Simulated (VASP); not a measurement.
Crystal: InP.

```
CELL_PARAMETERS angstrom
0.00000 2.95375 2.95375
2.95375 0.00000 2.95375
2.95375 2.95375 0.00000
ATOMIC_POSITIONS crystal
In 0.00000 0.00000 0.00000
P 0.75000 0.75000 0.75000
```

Base run:

- Program: VASP 6.6.1
- Functional: PBE
- Potentials or basis: VASP PAW PBE potentials, release 64 (In_d, P)
- Cutoff: 500 eV
- k mesh: 8 × 8 × 8
- Occupations: gaussian, width 0.01 eV
- Spin: no spin polarisation

Its results: band gap on the k mesh 0.58 eV; pressure 1.6 GPa.

Task: The run is repeated on the same cell with these changes: functional from PBE to r2SCAN; cutoff from 500 eV to 550 eV; occupations from gaussian, width 0.01 eV to fermi-dirac, width 0.01 eV. What comes out?

Result: Band gap on the k mesh 1.03 eV; pressure -0.1 GPa.

Caveats: spin-orbit coupling is left out, which moves the levels of the heavy elements; semilocal functionals underestimate gaps, and a narrow one can read as zero (at least some runs); the PAW data sets were made with another functional, which shifts forces and pressure a little (at least some runs).

Wall times with 2 atoms in the input: PBE single point, 30 s; r2SCAN single point, 56 s. They ran on one MPI rank of Intel Xeon 8481C. Launch command: `mpirun -np 1 vasp_std > vasp.out`. Each time covers all that its run computed. The hosts were shared with other jobs, which can slow a run.
